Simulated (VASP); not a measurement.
# TiB2 (AlB2 type) (P6/mmm) in VASP: a series of runs, part 2 of 2

VASP 6.6.1.

### Step 5. Single point, r2SCAN (8.00 Å³/atom)

This run uses another cell than the first one, of 8.00 Å³/atom.

POSCAR

```
TiB2
1.0
    2.9710175922      0.0000000000      0.0000000000
   -1.4855087961      2.5729767100      0.0000000000
    0.0000000000      0.0000000000      3.1400649974
Ti B
1 2
Direct
    0.0000000000      0.0000000000      0.0000000000
    0.3333333333      0.6666666667      0.5000000000
    0.6666666667      0.3333333333      0.5000000000
```

INCAR.step1

```
PREC = Accurate
ENCUT = 520
ISMEAR = -1
SIGMA = 0.08
LREAL = False
LASPH = True
NELM = 80
NBANDS = 16
GGA = PE
ALGO = Normal
EDIFF = 1E-4
LWAVE = True
LCHARG = False
```

INCAR.step2

```
PREC = Accurate
ENCUT = 520
EDIFF = 1E-7
ISMEAR = -1
SIGMA = 0.08
LREAL = False
LASPH = True
NELM = 80
ALGO = Normal
ISIF = 2
LWAVE = False
LCHARG = False
METAGGA = R2SCAN
LMIXTAU = True
NBANDS = 16
ISTART = 1
```

KPOINTS

```
regular mesh
0
Gamma
  12 12 10
```

Potentials or basis: VASP PAW PBE potentials, release 64 (Ti_sv, B).

Command:

```console
> cat potpaw_PBE.64/Ti_sv/POTCAR potpaw_PBE.64/B/POTCAR > POTCAR
> cp INCAR.step1 INCAR
> mpirun -np 1 vasp_std > vasp.out
> cp INCAR.step2 INCAR
> mpirun -np 1 vasp_std > vasp.out
```

OUTCAR:

```text
PREC = Accurate
   ENCUT = 520
   EDIFF = 1E-7
   ISMEAR = -1
   LREAL = False
   LASPH = True
   NELM = 80
   ISIF = 2
   METAGGA = R2SCAN
   ISTART = 1

 ion  position               nearest neighbor table
   1  0.000  0.000  0.000-   2 2.33   3 2.33   2 2.33   3 2.33   3 2.33   3 2.33   2 2.33   2 2.33
                             3 2.33   3 2.33   2 2.33   2 2.33
   2  0.333  0.667  0.500-   3 1.72   3 1.72   3 1.72   1 2.33   1 2.33   1 2.33   1 2.33   1 2.33
                             1 2.33
   3  0.667  0.333  0.500-   2 1.72   2 1.72   2 1.72   1 2.33   1 2.33   1 2.33   1 2.33   1 2.33
                             1 2.33

  LATTYP: Found a hexagonal cell.
 ALAT       =     2.9710175922
 C/A-ratio  =     1.0568988234

  Lattice vectors:

 A1 = (   2.9710175922,   0.0000000000,   0.0000000000)
 A2 = (  -1.4855087961,   2.5729767100,   0.0000000000)
 A3 = (   0.0000000000,   0.0000000000,   3.1400649974)

Analysis of symmetry for initial positions (statically):
=====================================================================
 Subroutine PRICEL returns:
 Original cell was already a primitive cell.

 Routine SETGRP: Setting up the symmetry group for a
 hexagonal supercell.

 Subroutine GETGRP returns: Found 24 space group operations
[... 171 lines left out ...]
 fundamental gap:      0.0299093893
 Fermi energy:        10.9004595152

 k-point     1 :       0.0000    0.0000    0.0000
  band No.  band energies     occupation
      1     -48.3163      2.00000
      2     -23.6408      2.00000
      3     -23.2784      2.00000
      4     -23.2784      2.00000
      5      -3.9643      2.00000
      6       7.9041      2.00000
[... 433 lines left out ...]
      3     -23.5951      2.00000
      4     -23.3655      2.00000
      5      -1.6647      2.00000
      6       3.5106      2.00000
[... 8 lines left out ...]
     15      19.5418      0.00000
     16      21.4798      0.00000

 [... further k-points ...]

------------------------ aborting loop because EDIFF is reached ----------------------------------------

  FORCE on cell =-STRESS in cart. coord.  units (eV):
  Direction    XX          YY          ZZ          XY          YZ          ZX
  --------------------------------------------------------------------------------------
  -------------------------------------------------------------------------------------
  Total        2.8348589      2.8348589      2.8618966      0.0000000      0.0000000      0.0000000
  in kB      189.2179423    189.2179423    191.0226246      0.0000000      0.0000000      0.0000000
  external PRESSURE =     189.8195031 kB  Pullay stress =       0.0000000 kB

 VOLUME and BASIS-vectors are now :
 -----------------------------------------------------------------------------
  energy-cutoff  :      520.00
  volume of cell :       24.00
      direct lattice vectors                 reciprocal lattice vectors
     2.971017592  0.000000000  0.000000000     0.336585015  0.194327449  0.000000000
    -1.485508796  2.572976710  0.000000000     0.000000000  0.388654898  0.000000000
     0.000000000  0.000000000  3.140064997     0.000000000  0.000000000  0.318464745

 POSITION                                       TOTAL-FORCE (eV/Angst)
 -----------------------------------------------------------------------------------
      0.00000      0.00000      0.00000        -0.000000      0.000000      0.000000
     -0.00000      1.71532      1.57003         0.000000     -0.000000     -0.000000
      1.48551      0.85766      1.57003        -0.000000      0.000000      0.000000
 -----------------------------------------------------------------------------------
    total drift:                               -0.000000      0.000000      0.000000

  FREE ENERGIE OF THE ION-ELECTRON SYSTEM (eV)
  ---------------------------------------------------
  free  energy   TOTEN  =       -30.8841035001 eV

  energy  without entropy=      -30.8770574235  energy(sigma->0) =      -30.88058046
```

OSZICAR.step1:

```text
N       E                     dE             d eps       ncg     rms          rms(c)
DAV:   1     0.124818338000E+03    0.12482E+03   -0.90252E+03  3648   0.130E+03
DAV:   2    -0.224028327173E+02   -0.14722E+03   -0.14197E+03  3928   0.350E+02
DAV:   3    -0.293938478217E+02   -0.69910E+01   -0.69109E+01  5232   0.741E+01
DAV:   4    -0.295603171226E+02   -0.16647E+00   -0.16640E+00  4448   0.991E+00
DAV:   5    -0.295638055836E+02   -0.34885E-02   -0.34883E-02  5176   0.125E+00    0.183E+01
DAV:   6    -0.243191047704E+02    0.52447E+01   -0.19394E+01  5168   0.498E+01    0.417E+00
DAV:   7    -0.243285306679E+02   -0.94259E-02   -0.94134E-01  3856   0.107E+01    0.375E+00
DAV:   8    -0.243353889349E+02   -0.68583E-02   -0.72195E-02  5744   0.218E+00    0.800E-01
DAV:   9    -0.243364119259E+02   -0.10230E-02   -0.19280E-02  4432   0.180E+00    0.208E-01
DAV:  10    -0.243362386976E+02    0.17323E-03   -0.28829E-03  4944   0.680E-01    0.108E-01
DAV:  11    -0.243361618260E+02    0.76872E-04   -0.26336E-04  4000   0.166E-01
   1 F= -.24336162E+02 E0= -.24332355E+02  d E =-.761411E-02
```

Run time: 3.7 min. Hardware: 1 thread of Intel Xeon 8259CL, shared host; peak memory 0.18 GiB.

Results:

| Quantity | Value |
| --- | --- |
| Free energy | -30.8841 eV |
| Pressure | 19.0 GPa |
| Band gap on the k mesh | zero (bands 9 and 10 overlap by 0.61 eV) |

Stress tensor (GPa, compression positive):
```
18.92  0.00  0.00
 0.00 18.92  0.00
 0.00  0.00 19.10
```

Levels at points of the mesh, in eV from the Fermi level:
| k point | band 5 | band 6 | band 7 | band 8 | band 9 | band 10 | band 11 | band 12 | band 13 | band 14 |
| --- | --- | --- | --- | --- | --- | --- | --- | --- | --- | --- |
| (0.00, 0.00, 0.00) | -14.86 | -3.00 | -3.00 | -2.53 | -2.35 | 2.19 | 2.19 | 4.24 | 4.24 | 6.16 |
| (0.50, 0.00, 0.00) | -10.37 | -10.17 | -3.68 | -3.62 | -2.58 | 1.54 | 3.12 | 3.69 | 3.70 | 8.15 |
| (0.00, 0.00, 0.50) | -12.66 | -8.42 | -0.68 | -0.68 | -0.30 | -0.30 | 0.50 | 0.50 | 2.05 | 7.02 |
| (0.50, 0.00, 0.50) | -10.85 | -8.29 | -5.27 | -4.35 | -3.55 | 2.96 | 3.34 | 5.19 | 5.26 | 5.89 |

Caveat: the cell stands under pressure; the PAW data sets were made with another functional, which shifts forces and pressure a little.

### Step 6. Single point, r2SCAN

This run uses another cell than the first one, of 8.51 Å³/atom.

POSCAR

```
TiB2
1.0
    3.0247053757      0.0000000000      0.0000000000
   -1.5123526878      2.6194716943      0.0000000000
    0.0000000000      0.0000000000      3.2229611804
Ti B
1 2
Direct
    0.0000000000      0.0000000000      0.0000000000
    0.3333333333      0.6666666667      0.5000000000
    0.6666666667      0.3333333333      0.5000000000
```

INCAR.step1

```
PREC = Accurate ; ENCUT = 520
ISMEAR = -1 ; SIGMA = 0.08
LREAL = F ; LASPH = T
NELM = 100 ; NBANDS = 16
GGA = PE ; ALGO = Normal
EDIFF = 1E-4 ; LWAVE = T
LCHARG = F
```

INCAR.step2

```
PREC = Accurate ; ENCUT = 520
EDIFF = 1E-6 ; ISMEAR = -1
SIGMA = 0.08 ; LREAL = F
LASPH = T ; NELM = 100
ALGO = Normal ; ISIF = 2
LWAVE = F ; LCHARG = F
METAGGA = R2SCAN ; LMIXTAU = T
NBANDS = 16 ; ISTART = 1
```

KPOINTS is that of step 5.

Potentials or basis: VASP PAW PBE potentials, release 64 (Ti_sv, B).

Command:

```console
> cat potpaw_PBE.64/Ti_sv/POTCAR potpaw_PBE.64/B/POTCAR > POTCAR
> cp INCAR.step1 INCAR
> mpirun -np 1 vasp_std > vasp.out
> cp INCAR.step2 INCAR
> mpirun -np 1 vasp_std > vasp.out
```

Wall time 2.5 min (1 thread of Intel Xeon 8259CL, shared host); peak memory 0.18 GiB.

The run converged. Its results:

- Free energy: -30.9765 eV
- Pressure: 0.8 GPa
- Band gap on the k mesh: zero (bands 9 and 10 overlap by 0.61 eV)

Stress tensor (GPa, compression positive):
```
0.78 0.00 0.00
0.00 0.78 0.00
0.00 0.00 0.94
```

Levels at points of the mesh, in eV from the Fermi level:
```tsv
k point	band 7	band 8	band 9	band 10	band 11	band 12
(0.00, 0.00, 0.00)	-2.79	-2.61	-2.21	1.99	1.99	3.87
(0.50, 0.00, 0.00)	-3.56	-3.48	-2.40	1.39	2.88	3.39
(0.00, 0.00, 0.50)	-0.64	-0.64	-0.23	-0.23	0.46	0.46
(0.50, 0.00, 0.50)	-4.99	-4.12	-3.53	2.64	3.07	4.65
```

Caveat: the PAW data sets were made with another functional, which shifts forces and pressure a little.

### Step 7. Overview

```tsv
cell	gap on the mesh (eV)	pressure (GPa)
a = 2.914, b = 2.914, c = 3.055 Å, angles 90.0, 90.0, 120.0°, 3 atoms	none	43.3
a = 2.971, b = 2.971, c = 3.140 Å, angles 90.0, 90.0, 120.0°, 3 atoms	none	19.0
a = 3.025, b = 3.025, c = 3.223 Å, angles 90.0, 90.0, 120.0°, 3 atoms	none	0.8
```

Alike in all rows: task single point; level r2SCAN; potentials or basis VASP PAW PBE potentials, release 64 (Ti_sv, B); no spin polarisation; k mesh 12 × 12 × 10; cutoff (eV) 520; smearing fermi-dirac 0.08 eV.

Caveats: the PAW data sets were made with another functional, which shifts forces and pressure a little; the cell stands under pressure (at least some runs).

Absolute energies hang on the potentials; compare differences alone.

The gap in the log of VASP goes by the Fermi energy; the results here count the filled bands.